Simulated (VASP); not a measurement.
A run of VASP 6.6.1:

The input INCAR:

```
SYSTEM = FeCo2
  ALGO = Normal
  EDIFF = 1E-6
  ENCUT = 400
  GGA = PE
  GGA_COMPAT = .FALSE.
  ISIF = 2
  ISMEAR = -1
  ISYM = -1
  LASPH = .TRUE.
  LCHARG = .FALSE.
  LREAL = Auto
  LWAVE = .FALSE.
  NBANDS = 122
  NELM = 120
  PREC = Accurate
  SIGMA = 0.1603
```

The input KPOINTS:

```
explicit points
1
Reciprocal
  0.25000000   0.25000000   0.25000000 1
```

The input POSCAR:

```
FeCo2
1.0
    6.6850240000      0.0065990000     -0.1964700000
    0.0065990000      6.2934100000      0.0200570000
   -0.1964700000      0.0200570000      6.4451540000
Co Fe
16 8
Direct
    0.5123483956      0.4707706078      0.2389470978
    0.6337762524      0.3050525114      0.5520359300
    0.8513884156      0.2874652026      0.3322185308
    0.8412522023      0.9045293386      0.4384799301
    0.3408290748      0.8472388310      0.2753421593
    0.4889240709      0.7212674039      0.8393128313
    0.5382595095      0.2366005981     -0.0113449038
    0.8273484071      0.0757053645      0.7638445441
    0.5774329470      0.7237903173      0.5025825898
    0.0226277417      0.9892797858      0.1342864248
    0.2854879424      0.0216093998      0.9337015681
    0.1803451903      0.6804988617      0.0085536597
    0.7457282205      0.4552705468      0.8775354107
    0.4452615256      0.0357578592      0.6408660424
    0.8192554500      0.5860262654      0.1802948680
    0.1594153696      0.8069868699      0.5933978617
    0.6541815216      0.9116533305      0.1393962057
    0.2691745113      0.4602010636      0.6854834599
    0.9095799806      0.5602570492      0.6145169073
    0.0846794509      0.3497782007      0.9625354911
    0.1309133315      0.1799638086      0.5749648508
    0.1822316084      0.5197834301      0.3408394505
    0.8497527675      0.8088076323      0.8820581590
    0.3159033672      0.1604455876      0.2913440823
```

Potentials or basis: VASP PAW PBE potentials, release 64 (Co, Fe).

The run is started by

```console
$ cat potpaw_PBE.64/Co/POTCAR potpaw_PBE.64/Fe/POTCAR > POTCAR
$ mpirun -np 1 vasp_std > vasp.out
```

Hardware: 1 thread of AMD EPYC 7571 (shared host).

Q: Estimate the wall time of this run.

A: Run time: 8.2 min on 1 thread of AMD EPYC 7571 (shared host), peak memory 0.25 GiB. Counts: scf iterations 42, k points 1.
